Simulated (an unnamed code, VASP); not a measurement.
One calculation of BaTiO3, two programs

```
Ba Ti O
1.0
     3.99980    0.00000    0.00000
     0.00000    3.99980    0.00000
     0.00000    0.00000    4.09836
Ba Ti O
1 1 3
Direct
  0.00000 0.00000 0.00000
  0.50000 0.50000 0.50000
  0.50000 0.50000 0.00000
  0.50000 0.00000 0.50000
  0.00000 0.50000 0.50000
```

Change from the starting cell: zz strain of +2 %, PAW files.

Alike in both runs: task electric field gradients; functional PBEsol; k mesh 7 × 7 × 7; occupations fermi-dirac, width 0.03 eV; no spin polarisation.

|  | VASP | unnamed code |
| --- | --- | --- |
| version | VASP 6.6.1 | unnamed code |
| potentials or method | VASP PAW PBE potentials, release 64 (Ba_sv, Ti_sv, O_h) | PAW with the unnamed code's default frozen-core files, scalar-relativistic |
| plane-wave cutoff (eV) | 1000 | 420 |
| valence electrons in the cell | 40 | 40 |

```tsv
	VASP	unnamed code	unnamed code less VASP
gap on the k mesh at the Fermi level (eV)	1.70	1.76	+0.059
size of Vzz on the site where it differs most (V/Å²)	21.0	22.0	+1.00
```

VASP's potentials were made for PBE, not for PBEsol. The functional is the same, so the differences come from potentials, cutoffs and numerics.

Spin-orbit coupling is off throughout.

Time and hardware:

- unnamed code: 4.5 s of wall time on 2 threads of an Arm Neoverse V2, started by `dft run input.yaml --threads 2 --pin off --max-ram 8192MiB --backend cpu --events-out ev --progress --plain --runs-dir out`.

Each time is that of a single run on a host shared with other jobs, which can slow it. A run may also have computed things that aren't shown. The unnamed code was a development build. These times show the scale of the cost.
